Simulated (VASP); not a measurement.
Here is a VASP 6.6.1 calculation.

The input POSCAR:

```
GaP
1.0
    1.9207506957      1.1089459296      6.3727671099
   -1.9207506957      1.1089459296      6.3727671099
    0.0000000000     -2.2178918641      6.3727671090
Ga P
2 2
Direct
    0.4357730664      0.4357730664      0.4357730664
    0.5642269336      0.5642269336      0.5642269336
    0.0576736945      0.0576736945      0.0576736945
    0.9423263055      0.9423263055      0.9423263055
```

The input INCAR.step1:

```
PREC     = Accurate       # precision mode
ENCUT    = 550            # plane-wave cutoff, eV
ISMEAR   = 0              # smearing method
SIGMA    = 0.02           # smearing width, eV
LREAL    = False          # projectors in reciprocal space
LASPH    = True           # aspherical terms in the spheres
NELM     = 120            # most SCF steps
NBANDS   = 26             # bands
GGA      = PE             # functional
ALGO     = Normal         # electronic algorithm
EDIFF    = 1E-5           # SCF threshold, eV
LWAVE    = True           # write WAVECAR
LCHARG   = False          # write CHGCAR
GGA_COMPAT= False
```

The input INCAR.step2:

```
PREC     = Accurate       # precision mode
ENCUT    = 550            # plane-wave cutoff, eV
EDIFF    = 1E-6           # SCF threshold, eV
ISMEAR   = 0              # smearing method
SIGMA    = 0.02           # smearing width, eV
LREAL    = False          # projectors in reciprocal space
LASPH    = True           # aspherical terms in the spheres
NELM     = 120            # most SCF steps
ALGO     = Normal         # electronic algorithm
ISIF     = 2              # what is computed and relaxed
LWAVE    = False          # write WAVECAR
LCHARG   = True           # write CHGCAR
METAGGA  = R2SCAN         # meta-GGA
LMIXTAU  = True         
LELF     = True           # ELF
LVHAR    = True         
NBANDS   = 26             # bands
ISTART   = 1            
GGA_COMPAT= False
```

Contents of KPOINTS:

```
regular mesh
0
Gamma
  9 9 9
```

Potentials or basis: VASP PAW PBE potentials, release 64 (Ga_d, P).

Launch:

```sh
$ cat potpaw_PBE.64/Ga_d/POTCAR potpaw_PBE.64/P/POTCAR > POTCAR
$ cp INCAR.step1 INCAR
$ mpirun -np 1 vasp_std > vasp.out
$ cp INCAR.step2 INCAR
$ mpirun -np 1 vasp_std > vasp.out
```

Estimate the band gap on the k mesh.

1.12 eV (least direct gap 1.59 eV).

Estimate the largest force.

0.067 eV/Å.

Predict the pressure.

-0.1 GPa.

Forces in eV/Å, atoms in the order of the input:
```
Ga   0.000  0.000 -0.006
Ga   0.000  0.000  0.006
P    0.000  0.000 -0.067
P    0.000  0.000  0.067
```

Caveat: the PAW data sets were made with another functional, which shifts forces and pressure a little. A k mesh can miss the band edges.

Time and hardware: the r2SCAN single point behind this (4 atoms in its input) took 47 min on one MPI rank of virtual AMD Turin. The host was shared with other jobs, which can slow a run.
